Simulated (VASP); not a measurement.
# Pb (Fd-3m) in VASP: settings compared

The runs below take Pb through single point, with LDA, PBEsol.

All numbers are computed with VASP 6.6.1; they aren't measurements. Logs are shortened: lines on timing, memory, paths and dates and some standing lists are left out, and cuts for length are marked.

## (1) The cell of the first run

Symmetry: Fd-3m, No. 227, cubic system. The conventional cell has a = 7.148 Å, b = 7.148 Å, c = 7.148 Å, α = 90.00°, β = 90.00°, γ = 90.00°. Pb (site symmetry -43m) has 4 Pb at 3.10 Å within 4.1 Å.

This isn't the form of Pb at room conditions, which is fcc.

## (2) Single point, LDA (45.66 Å³/atom)

The input, INCAR:

```
  ALGO = Normal
  EDIFF = 1E-6
  ENCUT = 500
  GGA = CA
  GGA_COMPAT = False
  ISIF = 2
  ISMEAR = -1
  LASPH = True
  LCHARG = False
  LREAL = False
  LWAVE = False
  NBANDS = 21
  NELM = 120
  PREC = Accurate
  SIGMA = 0.05
```

The input, KPOINTS:

```
k-points
0
Gamma
  9 9 9
```

The input, POSCAR:

```
Pb
1.0
    0.0000000000      3.5742277627      3.5742277627
    3.5742277627      0.0000000000      3.5742277627
    3.5742277627      3.5742277627      0.0000000000
Pb
2
Direct
    0.0000000000      0.0000000000      0.0000000000
    0.2500000000      0.2500000000      0.2500000000
```

Potentials or basis: VASP PAW LDA potentials, release 64 (Pb_d).

On the command line:

```sh
cat potpaw_LDA.64/Pb_d/POTCAR > POTCAR
mpirun -np 1 vasp_std > vasp.out
```

OUTCAR:

```text
EDIFF = 1E-6
   ENCUT = 500
   GGA = CA
   ISIF = 2
   ISMEAR = -1
   LASPH = True
   LREAL = False
   NELM = 120
   PREC = Accurate

 ion  position               nearest neighbor table
   1  0.000  0.000  0.000-   2 3.10   2 3.10   2 3.10   2 3.10
   2  0.250  0.250  0.250-   1 3.10   1 3.10   1 3.10   1 3.10

  LATTYP: Found a face centered cubic cell.
 ALAT       =     7.1484555254

  Lattice vectors:

 A1 = (   0.0000000000,   3.5742277627,   3.5742277627)
 A2 = (   3.5742277627,   0.0000000000,   3.5742277627)
 A3 = (   3.5742277627,   3.5742277627,   0.0000000000)

Analysis of symmetry for initial positions (statically):
=====================================================================
 Subroutine PRICEL returns:
 Original cell was already a primitive cell.

 Routine SETGRP: Setting up the symmetry group for a
 face centered cubic supercell.

 Subroutine GETGRP returns: Found 48 space group operations
 (whereof 24 operations were pure point group operations)
 out of a pool of 48 trial point group operations.

The static configuration has the point symmetry T_d .
 The point group associated with its full space group is O_h .

Analysis of symmetry for dynamics (positions and initial velocities):
=====================================================================
 Subroutine PRICEL returns:
 Original cell was already a primitive cell.

 Routine SETGRP: Setting up the symmetry group for a
 face centered cubic supercell.

 Subroutine GETGRP returns: Found 48 space group operations
 (whereof 24 operations were pure point group operations)
 out of a pool of 48 trial point group operations.

The dynamic configuration has the point symmetry T_d .
 The point group associated with its full space group is O_h .

 Subroutine INISYM returns: Found 48 space group operations
 (whereof 24 operations are pure point group operations),
 and found     1 'primitive' translations

----------------------------------------------------------------------------------------

                                     Primitive cell

  volume of cell :      91.3223

  direct lattice vectors                    reciprocal lattice vectors
     0.000000000  3.574227763  3.574227763    -0.139890358  0.139890358  0.139890358
[... 80 lines left out ...]
   ISPIN  =      1    spin polarized calculation?
   LNONCOLLINEAR =      F non collinear calculations
   LSORBIT =      F    spin-orbit coupling
   LASPH  =      T    aspherical Exc in radial PAW
   ENCUT  =  500.0 eV  36.75 Ry    6.06 a.u.   9.22  9.22  9.22*2*pi/ulx,y,z
   NELM   =    120;   NELMIN=  2; NELMDL= -5     # of ELM steps
   EDIFF  = 0.1E-05   stopping-criterion for ELM
   LREAL  =      F    real-space projection
   EDIFFG = 0.1E-04   stopping-criterion for IOM
   NSW    =      0    number of steps for IOM
   IBRION =     -1    ionic relax: 0-MD 1-quasi-New 2-CG
   NFREE  =      0    steps in history (QN), initial steepest desc. (CG)
   ISIF   =      2    stress and relaxation
   ISYM   =      2    0-nonsym 1-usesym 2-fastsym
   POTIM  = 0.5000    time-step for ionic-motion
   TEBEG  =    0.0;   TEEND  =   0.0 temperature during run
   PSTRESS=    0.0 pullay stress
   NELECT =      28.0000    total number of electrons
   NUPDOWN=      -1.0000    fix difference up-down
   EMIN   =  10.00;   EMAX   =-10.00  energy-range for DOS
   EFERMI =   0.00;   METHOD = LEGACY
   ISMEAR =    -1;   SIGMA  =   0.05  broadening in eV -4-tet -1-fermi 0-gaus
   EFERMI_NEDOS =   21; number of points for ismear=-14 and -15
   IALGO  =     38    algorithm
   IMIX   =      4    mixing-type and parameters
     AMIX     =   0.40;   BMIX     =  1.00
     AMIX_MAG =   1.60;   BMIX_MAG =  1.00
  volume/ion in A,a.u.               =      45.66       308.14
  Fermi-wavevector in a.u.,A,eV,Ry     =   1.103914  2.086095 16.580418  1.218626
  Thomas-Fermi vector in A             =   2.240379
   LORBIT       =      0    0 simple, 1 ext, 2 COOP (PROOUT), +10 PAW based schemes
   GGA     = CA    functional components
   LHFCALC =     F    Hartree Fock is set to
   AEXX    =    0.0000 exact exchange contribution
   IVDW    =     0    specifies the selected vdW correction
   LEPSILON=     F    determine dielectric tensor
   LRPA    =     F    only Hartree local field effects (RPA)
 non-spin polarized calculation
  energy-cutoff  :      500.00
  volume of cell :       91.32
 maximum number of plane-waves:      2331
 NGX is ok and might be reduce to    40
   NGX = 19   NGY = 19   NGZ = 19

 number of electron      28.0000002 magnetization

 Free energy of the ion-electron system (eV)
  ---------------------------------------------------
  ext. energy  EPLUGINS =         0.00000000
  ---------------------------------------------------
  free energy    TOTEN  =        -7.75539928 eV

  energy without entropy =       -7.75078657  energy(sigma->0) =       -7.75309293

 E-fermi :   3.0893     XC(G=0):  -8.2829

 val. band max:        2.9603702841   @ k =   0.1111   0.1111   0.0000
 cond. band min:       3.1919193825   @ k =  -0.1111   0.1111   0.0000
 fundamental gap:      0.2315490983
 Fermi energy:         3.0893035599

 k-point     1 :       0.0000    0.0000    0.0000
  band No.  band energies     occupation
      1     -13.8966      2.00000
      2     -13.8966      2.00000
      3     -13.8966      2.00000
      4     -13.8347      2.00000
      5     -13.8347      2.00000
      6     -13.5142      2.00000
[... 565 lines left out ...]
     20      11.1791      0.00000
     21      12.8828      0.00000

 [... further k-points ...]

------------------------ aborting loop because EDIFF is reached ----------------------------------------

  FORCE on cell =-STRESS in cart. coord.  units (eV):
  Direction    XX          YY          ZZ          XY          YZ          ZX
  --------------------------------------------------------------------------------------
  -------------------------------------------------------------------------------------
  Total       -1.9293670     -1.9293670     -1.9293670     -0.0000000     -0.0000000      0.0000000
  in kB      -33.8492273    -33.8492273    -33.8492273     -0.0000000     -0.0000000      0.0000000
  external PRESSURE =     -33.8492273 kB  Pullay stress =       0.0000000 kB

 VOLUME and BASIS-vectors are now :
 -----------------------------------------------------------------------------
  energy-cutoff  :      500.00
  volume of cell :       91.32
      direct lattice vectors                 reciprocal lattice vectors
     0.000000000  3.574227763  3.574227763    -0.139890358  0.139890358  0.139890358
     3.574227763  0.000000000  3.574227763     0.139890358 -0.139890358  0.139890358
     3.574227763  3.574227763  0.000000000     0.139890358  0.139890358 -0.139890358

 POSITION                                       TOTAL-FORCE (eV/Angst)
 -----------------------------------------------------------------------------------
      0.00000      0.00000      0.00000         0.000000      0.000000      0.000000
      1.78711      1.78711      1.78711        -0.000000     -0.000000     -0.000000
 -----------------------------------------------------------------------------------
    total drift:                               -0.000000      0.000000      0.000000

  FREE ENERGIE OF THE ION-ELECTRON SYSTEM (eV)
  ---------------------------------------------------
  free  energy   TOTEN  =        -7.7553992817 eV

  energy  without entropy=       -7.7507865691  energy(sigma->0) =       -7.75309293
```

OSZICAR:

```text
N       E                     dE             d eps       ncg     rms          rms(c)
DAV:   1     0.284999203251E+03    0.28500E+03   -0.13203E+04  1470   0.136E+03
DAV:   2     0.135372799243E+02   -0.27146E+03   -0.26605E+03  1485   0.378E+02
DAV:   3    -0.698721637631E+01   -0.20524E+02   -0.20390E+02  1778   0.131E+02
DAV:   4    -0.776189968836E+01   -0.77468E+00   -0.77438E+00  1718   0.316E+01
DAV:   5    -0.780424680197E+01   -0.42347E-01   -0.42346E-01  2217   0.636E+00    0.130E+00
DAV:   6    -0.777089658179E+01    0.33350E-01   -0.34329E-02  2054   0.235E+00    0.732E-01
DAV:   7    -0.775548166386E+01    0.15415E-01   -0.24911E-02  1820   0.186E+00    0.140E-01
DAV:   8    -0.775534904618E+01    0.13262E-03   -0.35976E-03  1815   0.711E-01    0.333E-02
DAV:   9    -0.775540214484E+01   -0.53099E-04   -0.17877E-04  1772   0.166E-01    0.120E-02
DAV:  10    -0.775539923325E+01    0.29116E-05   -0.21542E-05  2085   0.617E-02    0.358E-03
DAV:  11    -0.775539928172E+01   -0.48463E-07   -0.17235E-06  1350   0.129E-02
   1 F= -.77553993E+01 E0= -.77530929E+01  d E =-.461271E-02
```

It took 36 s on 1 thread of Intel Xeon 8481C, shared host; peak memory 0.22 GiB.

What came out:

- Free energy: -7.7554 eV
- Pressure: -3.4 GPa
- Band gap on the k mesh: zero (bands 14 and 15 overlap by 0.96 eV)

Levels at points of the mesh, in eV from the Fermi level:
| k point | band 12 | band 13 | band 14 | band 15 | band 16 | band 17 |
| --- | --- | --- | --- | --- | --- | --- |
| (0.00, 0.00, 0.00) | -4.57 | 0.33 | 0.33 | 0.33 | 2.27 | 2.27 |

Caveat: the cell stands under tension; spin-orbit coupling is left out, which moves the levels of the heavy elements.

## (3) Single point, PBEsol

This run uses another cell than the first one, of 43.90 Å³/atom.

The input, INCAR:

```
SYSTEM = Pb
ALGO = Normal ; EDIFF = 1E-6
ENCUT = 500 ; GGA = PS
GGA_COMPAT = .FALSE. ; ISIF = 2
ISMEAR = -1 ; LASPH = .TRUE.
LCHARG = .FALSE. ; LREAL = .FALSE.
LWAVE = .FALSE. ; NBANDS = 21
NELM = 120 ; PREC = Accurate
SIGMA = 0.05
```

The input, KPOINTS:

```
k-points
0
G
  9 9 9
  0 0 0
```

The input, POSCAR:

```
Pb
1.0
    0.0000000000      3.5278039657      3.5278039657
    3.5278039657      0.0000000000      3.5278039657
    3.5278039657      3.5278039657      0.0000000000
Pb
2
Direct
    0.0000000000      0.0000000000      0.0000000000
    0.2500000000      0.2500000000      0.2500000000
```

Potentials or basis: VASP PAW PBE potentials, release 64 (Pb_d).

On the command line:

```sh
cat potpaw_PBE.64/Pb_d/POTCAR > POTCAR
mpirun -np 1 vasp_std > vasp.out
```

OUTCAR:

```text
SYSTEM = Pb
   EDIFF = 1E-6
   ENCUT = 500
   GGA = PS
   ISIF = 2
   ISMEAR = -1
   LASPH = .TRUE.
   LREAL = .FALSE.
   NELM = 120
   PREC = Accurate

 ion  position               nearest neighbor table
   1  0.000  0.000  0.000-   2 3.06   2 3.06   2 3.06   2 3.06
   2  0.250  0.250  0.250-   1 3.06   1 3.06   1 3.06   1 3.06

  LATTYP: Found a face centered cubic cell.
 ALAT       =     7.0556079314

  Lattice vectors:

 A1 = (   0.0000000000,   3.5278039657,   3.5278039657)
 A2 = (   3.5278039657,   0.0000000000,   3.5278039657)
 A3 = (   3.5278039657,   3.5278039657,   0.0000000000)

Analysis of symmetry for initial positions (statically):
=====================================================================
 Subroutine PRICEL returns:
 Original cell was already a primitive cell.

 Routine SETGRP: Setting up the symmetry group for a
 face centered cubic supercell.

 Subroutine GETGRP returns: Found 48 space group operations
 (whereof 24 operations were pure point group operations)
 out of a pool of 48 trial point group operations.

The static configuration has the point symmetry T_d .
 The point group associated with its full space group is O_h .

Analysis of symmetry for dynamics (positions and initial velocities):
=====================================================================
 Subroutine PRICEL returns:
 Original cell was already a primitive cell.

 Routine SETGRP: Setting up the symmetry group for a
 face centered cubic supercell.

 Subroutine GETGRP returns: Found 48 space group operations
 (whereof 24 operations were pure point group operations)
 out of a pool of 48 trial point group operations.

The dynamic configuration has the point symmetry T_d .
 The point group associated with its full space group is O_h .

 Subroutine INISYM returns: Found 48 space group operations
 (whereof 24 operations are pure point group operations),
 and found     1 'primitive' translations

[... 109 lines left out ...]
   ISMEAR =    -1;   SIGMA  =   0.05  broadening in eV -4-tet -1-fermi 0-gaus
   EFERMI_NEDOS =   21; number of points for ismear=-14 and -15
   IALGO  =     38    algorithm
   IMIX   =      4    mixing-type and parameters
     AMIX     =   0.40;   BMIX     =  1.00
     AMIX_MAG =   1.60;   BMIX_MAG =  1.00
  volume/ion in A,a.u.               =      43.90       296.29
  Fermi-wavevector in a.u.,A,eV,Ry     =   1.118441  2.113547 17.019666  1.250910
  Thomas-Fermi vector in A             =   2.255072
   LORBIT       =      0    0 simple, 1 ext, 2 COOP (PROOUT), +10 PAW based schemes
   GGA     = PS    functional components
   LHFCALC =     F    Hartree Fock is set to
   AEXX    =    0.0000 exact exchange contribution
   IVDW    =     0    specifies the selected vdW correction
   LEPSILON=     F    determine dielectric tensor
   LRPA    =     F    only Hartree local field effects (RPA)
 non-spin polarized calculation
  energy-cutoff  :      500.00
  volume of cell :       87.81
 maximum number of plane-waves:      2242
   NGX = 19   NGY = 19   NGZ = 19

 number of electron      28.0000007 magnetization

 Free energy of the ion-electron system (eV)
  ---------------------------------------------------
  ext. energy  EPLUGINS =         0.00000000
  ---------------------------------------------------
  free energy    TOTEN  =        -7.32206808 eV

  energy without entropy =       -7.31808979  energy(sigma->0) =       -7.32007893

 E-fermi :   3.5474     XC(G=0):  -8.2922

 val. band max:        3.3898460912   @ k =   0.1111   0.1111   0.0000
 cond. band min:       3.6392195377   @ k =  -0.1111   0.1111   0.0000
 fundamental gap:      0.2493734465
 Fermi energy:         3.5473813537

 k-point     1 :       0.0000    0.0000    0.0000
  band No.  band energies     occupation
      1     -13.4887      2.00000
      2     -13.4887      2.00000
      3     -13.4887      2.00000
      4     -13.4228      2.00000
      5     -13.4228      2.00000
      6     -13.0670      2.00000
[... 565 lines left out ...]
     20      11.8525      0.00000
     21      13.3965      0.00000

 [... further k-points ...]

------------------------ aborting loop because EDIFF is reached ----------------------------------------

  FORCE on cell =-STRESS in cart. coord.  units (eV):
  Direction    XX          YY          ZZ          XY          YZ          ZX
  --------------------------------------------------------------------------------------
  -------------------------------------------------------------------------------------
  Total       -0.9374318     -0.9374318     -0.9374318      0.0000000      0.0000000     -0.0000000
  in kB      -17.1043650    -17.1043650    -17.1043650      0.0000000      0.0000000     -0.0000000
  external PRESSURE =     -17.1043650 kB  Pullay stress =       0.0000000 kB

 VOLUME and BASIS-vectors are now :
 -----------------------------------------------------------------------------
  energy-cutoff  :      500.00
  volume of cell :       87.81
      direct lattice vectors                 reciprocal lattice vectors
     0.000000000  3.527803966  3.527803966    -0.141731231  0.141731231  0.141731231
     3.527803966  0.000000000  3.527803966     0.141731231 -0.141731231  0.141731231
     3.527803966  3.527803966  0.000000000     0.141731231  0.141731231 -0.141731231

 POSITION                                       TOTAL-FORCE (eV/Angst)
 -----------------------------------------------------------------------------------
      0.00000      0.00000      0.00000        -0.000000     -0.000000     -0.000000
      1.76390      1.76390      1.76390         0.000000      0.000000      0.000000
 -----------------------------------------------------------------------------------
    total drift:                                0.000000      0.000000      0.000000

  FREE ENERGIE OF THE ION-ELECTRON SYSTEM (eV)
  ---------------------------------------------------
  free  energy   TOTEN  =        -7.3220680773 eV

  energy  without entropy=       -7.3180897887  energy(sigma->0) =       -7.32007893
```

OSZICAR:

```text
N       E                     dE             d eps       ncg     rms          rms(c)
DAV:   1     0.286545111500E+03    0.28655E+03   -0.13297E+04  1470   0.136E+03
DAV:   2     0.140247643907E+02   -0.27252E+03   -0.26691E+03  1480   0.383E+02
DAV:   3    -0.656781101754E+01   -0.20593E+02   -0.20453E+02  1773   0.132E+02
DAV:   4    -0.731612825053E+01   -0.74832E+00   -0.74802E+00  1703   0.308E+01
DAV:   5    -0.736126395757E+01   -0.45136E-01   -0.45135E-01  2248   0.661E+00    0.140E+00
DAV:   6    -0.733318541111E+01    0.28079E-01   -0.34875E-02  2029   0.253E+00    0.793E-01
DAV:   7    -0.732155361269E+01    0.11632E-01   -0.26394E-02  2045   0.212E+00    0.162E-01
DAV:   8    -0.732188888542E+01   -0.33527E-03   -0.46819E-03  1756   0.802E-01    0.358E-02
DAV:   9    -0.732206341139E+01   -0.17453E-03   -0.38143E-04  1739   0.253E-01    0.191E-02
DAV:  10    -0.732206596520E+01   -0.25538E-05   -0.58011E-05  1758   0.992E-02    0.432E-03
DAV:  11    -0.732206816745E+01   -0.22022E-05   -0.54813E-06  1442   0.223E-02    0.763E-04
DAV:  12    -0.732206807731E+01    0.90134E-07   -0.65947E-07  1170   0.120E-02
   1 F= -.73220681E+01 E0= -.73200789E+01  d E =-.397829E-02
```

stdout:

```text
POSCAR found type information on POSCAR Pb
 POSCAR found :  1 types and       2 ions
 scaLAPACK will be used
 -----------------------------------------------------------------------------
|                                                                             |
|                                                                             |
|     You enforced a specific xc type in the INCAR file but a different       |
|     I HOPE YOU KNOW WHAT YOU ARE DOING!                                     |
|                                                                             |
 -----------------------------------------------------------------------------

 LDA part: xc-table for (Slater+PW92), standard interpolation
 POSCAR, INCAR and KPOINTS ok, starting setup
 FFT: planning ... GRIDC
 FFT: planning ... GRID_SOFT
 FFT: planning ... GRID
 WAVECAR not read
 entering main loop
```

Wall time 56 s (1 thread of Intel Xeon 8481C, shared host); peak memory 0.22 GiB.

Results:

- Free energy: -7.3221 eV
- Pressure: -1.7 GPa
- Band gap on the k mesh: zero (bands 14 and 15 overlap by 1.01 eV)

Levels at points of the mesh, in eV from the Fermi level:
```
           k point  band 12  band 13  band 14  band 15  band 16  band 17
(0.00, 0.00, 0.00)    -4.38     0.33     0.33     0.33     2.31     2.31
```

Caveat: the PAW data sets were made with another functional, which shifts forces and pressure a little; spin-orbit coupling is left out, which moves the levels of the heavy elements.

The gap in the log of VASP goes by the Fermi energy; the results here count the filled bands.